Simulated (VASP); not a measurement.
TaOF, 3 atoms in the cell. It takes space group P-6m2 (No. 187, hexagonal). Conventional cell: a = 3.676 Å, b = 3.676 Å, c = 2.653 Å, α = 90.00°, β = 90.00°, γ = 120.00°. Ta (site symmetry -6m2) has 3 F at 2.12 Å and 6 O at 2.50 Å and 2 Ta at 2.65 Å within 2.8 Å. Within 3.3 Å of O (site symmetry -6m2) lie 6 Ta at 2.50 Å and 6 F at 2.50 Å and 2 O at 2.65 Å. F (site symmetry -6m2) has 3 Ta at 2.12 Å and 6 O at 2.50 Å and 2 F at 2.65 Å within 2.8 Å. The cell was generated, and may not be a known phase.

| Quantity | Value |
| --- | --- |
| Program | VASP 6.6.1 |
| Task | single point |
| Functional | PBE |
| Potentials or basis | VASP PAW PBE potentials, release 64 (Ta_pv, O, F) |
| Cutoff | 520 eV |
| k mesh | 6 × 6 × 6 |
| Occupations | gaussian, width 0.1 eV |
| Spin | no spin polarisation |
| Dipole correction | no |
| Further INCAR settings | ALGO = Normal; EDIFF = 1e-07; NBANDS = 19 |

Potentials or basis: VASP PAW PBE potentials, release 64 (Ta_pv, O, F).

Run with:

```sh
$ cat potpaw_PBE.64/Ta_pv/POTCAR potpaw_PBE.64/O/POTCAR potpaw_PBE.64/F/POTCAR > POTCAR
$ mpirun -np 1 vasp_std > vasp.out
```

Hardware: 1 thread of Intel Xeon 8481C, on a shared host.

Problem. How long does it take, and how much memory?

Solution. Wall time 9.6 s on 1 thread of Intel Xeon 8481C, on a shared host, peak memory 0.15 GiB. Counts: scf iterations 15, k points 28.
